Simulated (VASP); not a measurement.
# WAu (F-43m) in VASP: single point with LDA

Aim: the single point of WAu with LDA.

Everything below comes from runs of VASP 6.6.1. Logs are shortened: lines on timing, memory, paths and dates and some standing lists are left out, and cuts for length are marked.

## Step 1: The cell of the first run

The structure is cubic, space group F-43m (No. 216). Conventional cell: a = 5.818 Å, b = 5.818 Å, c = 5.818 Å, α = 90.00°, β = 90.00°, γ = 90.00°. W (site symmetry -43m) has 4 Au at 2.52 Å within 3.3 Å. Au (site symmetry -43m) has 4 W at 2.52 Å within 3.3 Å.

## Step 2: Single point, LDA

Contents of INCAR:

```
SYSTEM = WAu
PREC     = Accurate       ! precision mode
ENCUT    = 500            ! plane-wave cutoff, eV
EDIFF    = 1E-6           ! SCF threshold, eV
ISMEAR   = 0              ! smearing method
SIGMA    = 0.1            ! smearing width, eV
LREAL    = .False.        ! projectors in reciprocal space
LASPH    = .True.         ! aspherical terms in the spheres
NELM     = 120            ! most SCF steps
ALGO     = Normal         ! electronic algorithm
ISIF     = 2              ! what is computed and relaxed
LWAVE    = .False.        ! write WAVECAR
LCHARG   = .False.        ! write CHGCAR
NBANDS   = 20             ! bands
GGA_COMPAT= .False.
```

Contents of KPOINTS:

```
Automatic mesh
0
Gamma
  16 16 16
  0 0 0
```

Contents of POSCAR:

```
WAu
1.0
    0.0000000000      2.9092072204      2.9092072204
    2.9092072204      0.0000000000      2.9092072204
    2.9092072204      2.9092072204      0.0000000000
W Au
1 1
Direct
    0.0000000000      0.0000000000      0.0000000000
    0.2500000000      0.2500000000      0.2500000000
```

Potentials or basis: VASP PAW LDA potentials, release 64 (W_sv, Au).

Command:

```bash
cat potpaw_LDA.64/W_sv/POTCAR potpaw_LDA.64/Au/POTCAR > POTCAR
mpirun -np 1 vasp_std > vasp.out
```

OUTCAR:

```text
SYSTEM = WAu
   PREC = Accurate
   ENCUT = 500
   EDIFF = 1E-6
   ISMEAR = 0
   LREAL = .False.
   LASPH = .True.
   NELM = 120
   ISIF = 2

 ion  position               nearest neighbor table
   1  0.000  0.000  0.000-   2 2.52   2 2.52   2 2.52   2 2.52
   2  0.250  0.250  0.250-   1 2.52   1 2.52   1 2.52   1 2.52

  LATTYP: Found a face centered cubic cell.
 ALAT       =     5.8184144408

  Lattice vectors:

 A1 = (   0.0000000000,   2.9092072204,   2.9092072204)
 A2 = (   2.9092072204,   0.0000000000,   2.9092072204)
 A3 = (   2.9092072204,   2.9092072204,   0.0000000000)

Analysis of symmetry for initial positions (statically):
=====================================================================
 Subroutine PRICEL returns:
 Original cell was already a primitive cell.

 Routine SETGRP: Setting up the symmetry group for a
 face centered cubic supercell.

 Subroutine GETGRP returns: Found 24 space group operations
 (whereof 24 operations were pure point group operations)
 out of a pool of 48 trial point group operations.

The static configuration has the point symmetry T_d .

Analysis of symmetry for dynamics (positions and initial velocities):
=====================================================================
 Subroutine PRICEL returns:
 Original cell was already a primitive cell.

 Routine SETGRP: Setting up the symmetry group for a
 face centered cubic supercell.

 Subroutine GETGRP returns: Found 24 space group operations
 (whereof 24 operations were pure point group operations)
 out of a pool of 48 trial point group operations.

The dynamic configuration has the point symmetry T_d .

 Subroutine INISYM returns: Found 24 space group operations
 (whereof 24 operations are pure point group operations),
 and found     1 'primitive' translations

----------------------------------------------------------------------------------------

                                     Primitive cell

  volume of cell :      49.2441

  direct lattice vectors                    reciprocal lattice vectors
     0.000000000  2.909207220  2.909207220    -0.171868128  0.171868128  0.171868128
     2.909207220  0.000000000  2.909207220     0.171868128 -0.171868128  0.171868128
     2.909207220  2.909207220  0.000000000     0.171868128  0.171868128 -0.171868128

  length of vectors
     4.114240307  4.114240307  4.114240307     0.297684331  0.297684331  0.297684331

  position of ions in fractional coordinates (direct lattice)
     0.000000000  0.000000000  0.000000000
     0.250000000  0.250000000  0.250000000
[... 63 lines left out ...]
   dimension x,y,z NGXF=    60 NGYF=   60 NGZF=   60
   ions per type =               1   1
   NGX,Y,Z   is equivalent  to a cutoff of  12.12, 12.12, 12.12 a.u.
   NGXF,Y,Z  is equivalent  to a cutoff of  24.24, 24.24, 24.24 a.u.
 SYSTEM =  WAu
   PREC   = accura    normal or accurate (medium, high low for compatibility)
   ISTART =      0    job   : 0-new  1-cont  2-samecut
   ICHARG =      2    charge: 1-file 2-atom 10-const
   ISPIN  =      1    spin polarized calculation?
   LNONCOLLINEAR =      F non collinear calculations
   LSORBIT =      F    spin-orbit coupling
   LASPH  =      T    aspherical Exc in radial PAW
   ENCUT  =  500.0 eV  36.75 Ry    6.06 a.u.   7.50  7.50  7.50*2*pi/ulx,y,z
   NELM   =    120;   NELMIN=  2; NELMDL= -5     # of ELM steps
   EDIFF  = 0.1E-05   stopping-criterion for ELM
   LREAL  =      F    real-space projection
[... 7 lines left out ...]
   TEBEG  =    0.0;   TEEND  =   0.0 temperature during run
   PSTRESS=    0.0 pullay stress
   NELECT =      25.0000    total number of electrons
   NUPDOWN=      -1.0000    fix difference up-down
   EMIN   =  10.00;   EMAX   =-10.00  energy-range for DOS
   EFERMI =   0.00;   METHOD = LEGACY
   ISMEAR =     0;   SIGMA  =   0.10  broadening in eV -4-tet -1-fermi 0-gaus
   EFERMI_NEDOS =   21; number of points for ismear=-14 and -15
   IALGO  =     38    algorithm
   IMIX   =      4    mixing-type and parameters
     AMIX     =   0.40;   BMIX     =  1.00
     AMIX_MAG =   1.60;   BMIX_MAG =  1.00
  volume/ion in A,a.u.               =      24.62       166.16
  Fermi-wavevector in a.u.,A,eV,Ry     =   1.305981  2.467946 23.205910  1.705586
  Thomas-Fermi vector in A             =   2.436814
   LORBIT       =      0    0 simple, 1 ext, 2 COOP (PROOUT), +10 PAW based schemes
   GGA     = CA    functional components
   LHFCALC =     F    Hartree Fock is set to
   AEXX    =    0.0000 exact exchange contribution
   IVDW    =     0    specifies the selected vdW correction
   LEPSILON=     F    determine dielectric tensor
   LRPA    =     F    only Hartree local field effects (RPA)
 non-spin polarized calculation
 Gauss-broadening in eV      SIGMA  =   0.10
  energy-cutoff  :      500.00
  volume of cell :       49.24
 maximum number of plane-waves:      1283
 NGX is ok and might be reduce to    30

 number of electron      25.0000002 magnetization

 Free energy of the ion-electron system (eV)
  ---------------------------------------------------
  ext. energy  EPLUGINS =         0.00000000
  ---------------------------------------------------
  free energy    TOTEN  =       -14.44122807 eV

  energy without entropy =      -14.43156712  energy(sigma->0) =      -14.43639760

 E-fermi :   5.4077     XC(G=0): -10.9058

 val. band max:        5.4058082160   @ k =  -0.4375   0.3750   0.0000
 cond. band min:       5.4084884775   @ k =   0.4375   0.2500   0.0000
 fundamental gap:      0.0026802615
 Fermi energy:         5.4077262897

 k-point     1 :       0.0000    0.0000    0.0000
  band No.  band energies     occupation
      1     -68.5039      2.00000
      2     -32.9295      2.00000
      3     -32.9295      2.00000
      4     -32.9295      2.00000
      5      -2.1034      2.00000
      6      -0.3035      2.00000
[... 541 lines left out ...]
     19      16.4454      0.00000
     20      16.6921      0.00000

 [... further k-points ...]
[... 5 lines left out ...]
  --------------------------------------------------------------------------------------
  -------------------------------------------------------------------------------------
  Total       -2.1577388     -2.1577388     -2.1577388      0.0000000      0.0000000      0.0000000
  in kB      -70.2029717    -70.2029717    -70.2029717      0.0000000      0.0000000      0.0000000
  external PRESSURE =     -70.2029717 kB  Pullay stress =       0.0000000 kB

 VOLUME and BASIS-vectors are now :
 -----------------------------------------------------------------------------
  energy-cutoff  :      500.00
  volume of cell :       49.24
      direct lattice vectors                 reciprocal lattice vectors
     0.000000000  2.909207220  2.909207220    -0.171868128  0.171868128  0.171868128
     2.909207220  0.000000000  2.909207220     0.171868128 -0.171868128  0.171868128
     2.909207220  2.909207220  0.000000000     0.171868128  0.171868128 -0.171868128

 POSITION                                       TOTAL-FORCE (eV/Angst)
 -----------------------------------------------------------------------------------
      0.00000      0.00000      0.00000         0.000000      0.000000     -0.000000
      1.45460      1.45460      1.45460        -0.000000     -0.000000      0.000000
 -----------------------------------------------------------------------------------
    total drift:                               -0.000001     -0.000001     -0.000001

  FREE ENERGIE OF THE ION-ELECTRON SYSTEM (eV)
  ---------------------------------------------------
  free  energy   TOTEN  =       -14.4412280675 eV

  energy  without entropy=      -14.4315671234  energy(sigma->0) =      -14.43639760
```

OSZICAR:

```text
N       E                     dE             d eps       ncg     rms          rms(c)
DAV:   1     0.183649670106E+03    0.18365E+03   -0.12245E+04  5800   0.120E+03
DAV:   2    -0.104711330879E+02   -0.19412E+03   -0.18823E+03  6364   0.334E+02
DAV:   3    -0.159150104247E+02   -0.54439E+01   -0.53604E+01  6600   0.552E+01
DAV:   4    -0.159685926370E+02   -0.53582E-01   -0.53567E-01  6416   0.579E+00
DAV:   5    -0.159695695345E+02   -0.97690E-03   -0.97689E-03  6480   0.780E-01    0.151E+01
DAV:   6    -0.146327468595E+02    0.13368E+01   -0.34150E+00  6300   0.147E+01    0.598E+00
DAV:   7    -0.144952349800E+02    0.13751E+00   -0.68575E-01  6448   0.578E+00    0.185E+00
DAV:   8    -0.144496290470E+02    0.45606E-01   -0.99097E-02  6040   0.271E+00    0.120E+00
DAV:   9    -0.144412727770E+02    0.83563E-02   -0.85586E-03  6220   0.748E-01    0.918E-02
DAV:  10    -0.144412280211E+02    0.44756E-04   -0.35609E-04  6284   0.161E-01    0.502E-02
DAV:  11    -0.144412281260E+02   -0.10486E-06   -0.15211E-05  6492   0.309E-02    0.770E-03
DAV:  12    -0.144412280675E+02    0.58463E-07   -0.32546E-07  3520   0.486E-03
   1 F= -.14441228E+02 E0= -.14436398E+02  d E =-.966094E-02
```

stdout:

```text
POSCAR found type information on POSCAR W Au
 POSCAR found :  2 types and       2 ions
 scaLAPACK will be used
 LDA part: xc-table for (Slater(with rela. corr.)+CA(PZ))
 , standard interpolation
 POSCAR, INCAR and KPOINTS ok, starting setup
 FFT: planning ... GRIDC
 FFT: planning ... GRID_SOFT
 FFT: planning ... GRID
 WAVECAR not read
 entering main loop
```

Run time: 1.7 min. Hardware: 1 thread of Intel Xeon (Emerald Rapids), shared host; peak memory 0.25 GiB.

Results:

* Free energy: -14.4412 eV
* Pressure: -7.0 GPa
* Band gap on the k mesh: zero (an odd number of electrons rules out a gap without spin polarisation)

Caveat: the cell stands under tension; spin-orbit coupling is left out, which moves the levels of the heavy elements.
